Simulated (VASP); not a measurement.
Fe: single point with LDA

Crystal: Fe.

```
CELL_PARAMETERS angstrom
-1.31726 1.31726 1.31726
1.31726 -1.31726 1.31726
1.31726 1.31726 -1.31726
ATOMIC_POSITIONS crystal
Fe 0.00000 0.00000 0.00000
```

| Property | Result |
| --- | --- |
| Program | VASP 6.6.1 |
| Task | single point |
| Functional | LDA |
| Potentials or basis | VASP PAW LDA potentials, release 64 (Fe_sv) |
| Cutoff | 690 eV |
| k mesh | 26 × 26 × 26 |
| Occupations | fermi-dirac, width 0.05 eV |
| Spin | collinear spin, ferromagnetic start |
| Starting moments | [1.988] μB |
| Dipole correction | no |
| Further INCAR settings | ALGO = Normal; EDIFF = 1e-06; NBANDS = 18 |

```yaml
Pressure: 40.4 GPa
Net_moment: 1.67 μB per cell
Site_moments: Fe +1.64 μB
Valence_electrons_inside_the_program's_atomic_spheres: Fe 13.92
```

Levels at points of the mesh, in eV from the Fermi level:
Spin up:
| k point | band 5 | band 6 | band 7 | band 8 | band 9 | band 10 | band 11 | band 12 | band 13 | band 14 |
| --- | --- | --- | --- | --- | --- | --- | --- | --- | --- | --- |
| (0.00, 0.00, 0.00) | -9.89 | -2.79 | -2.79 | -2.79 | -0.89 | -0.89 | 26.15 | 26.15 | 26.15 | 33.50 |
| (0.50, 0.00, 0.00) | -6.31 | -4.34 | -0.83 | -0.58 | 0.33 | 1.03 | 9.57 | 19.63 | 23.48 | 26.73 |
| (0.50, 0.50, 0.50) | -6.32 | -6.32 | 0.64 | 0.64 | 0.64 | 11.35 | 11.35 | 11.35 | 18.12 | 18.12 |
Spin down:
```
           k point  band 4  band 5  band 6  band 7  band 8  band 9  band 10  band 11
(0.00, 0.00, 0.00)  -51.54   -9.54   -1.45   -1.45   -1.45    0.98     0.98    26.33
(0.50, 0.00, 0.00)  -51.55   -5.34   -3.14    0.70    0.91    1.34     2.60    10.66
(0.50, 0.50, 0.50)  -52.20   -5.07   -5.07    2.18    2.18    2.18    11.76    11.76
```

Run time: 2.2 min on 1 thread of Intel(R) Xeon(R) Platinum 8488C (Sapphire Rapids), with other jobs on the host, peak memory 0.27 GiB.

Caveat: the cell stands under pressure.
